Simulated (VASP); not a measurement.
ZnO: single point with PBE

ZnO:

```
CELL_PARAMETERS angstrom
5.55395 -0.05038 0.02358
-0.05038 5.54673 0.02651
0.01393 0.01566 3.22332
ATOMIC_POSITIONS crystal
Zn 0.17334 0.18996 0.50416
Zn 0.80870 0.81488 0.51521
Zn 0.70296 0.32029 0.99482
Zn 0.32094 0.66900 0.02564
O 0.81339 0.17586 0.47961
O 0.20916 0.81783 0.49757
O 0.67541 0.69019 0.97270
O 0.31159 0.29713 0.99342
```

```json
{
  "Program": "VASP 6.6.1",
  "Task": "single point",
  "Functional": "PBE",
  "Potentials or basis": "VASP PAW PBE potentials, release 64 (Zn, O)",
  "Cutoff": "520 eV",
  "k mesh": "2 × 2 × 4",
  "Occupations": "gaussian, width 0.02 eV",
  "Spin": "no spin polarisation"
}
```

| Item | Value |
| --- | --- |
| Pressure | 8.1 GPa |
| Largest force | 2.748 eV/Å |
| Band gap on the k mesh | 0.69 eV, direct |

Forces on the atoms (eV/Å):
```
Zn   0.138 -0.938 -0.316
Zn   1.439  0.773 -2.210
Zn  -1.143  0.449 -0.649
Zn  -0.331 -0.222 -1.035
O    0.221 -0.090  0.639
O   -1.430  0.291  0.994
O    0.033 -1.405  2.269
O    1.075  1.141  0.309
```

Stress tensor (GPa, compression positive):
```
 3.91  1.42 -2.92
 1.42  3.95 -2.16
-2.92 -2.16 16.47
```

Levels at points of the mesh, in eV from the valence-band top:
```csv
k point,band 34,band 35,band 36,band 37,band 38,band 39
"(0.00, 0.00, 0.00)",-0.29,-0.15,0.00,0.69,5.07,5.10
"(0.50, 0.00, 0.00)",-0.63,-0.29,-0.14,2.84,3.27,5.84
"(0.00, 0.50, 0.00)",-0.50,-0.47,-0.31,2.91,3.19,5.97
"(0.50, 0.50, 0.00)",-0.80,-0.71,-0.57,3.88,4.15,4.27
"(0.00, 0.00, 0.50)",-1.78,-1.33,-1.14,5.53,5.55,7.62
"(0.50, 0.00, 0.50)",-1.53,-1.19,-0.91,5.31,6.02,6.10
"(0.00, 0.50, 0.50)",-1.54,-1.13,-0.95,5.30,6.04,6.13
"(0.50, 0.50, 0.50)",-1.40,-1.22,-0.93,5.21,5.25,5.51
```

Run time: 94 s on 1 thread of AMD EPYC 7R43 64-Core Processor (Zen 3), with other jobs on the host, peak memory 0.17 GiB.

Caveat: the k points lie up to 0.57 Å⁻¹ apart; forces of over 1 eV/Å act on the atoms, so gaps and moduli don't describe the material at rest. A hybrid or GW would open this gap; PBE tends to underestimate it.
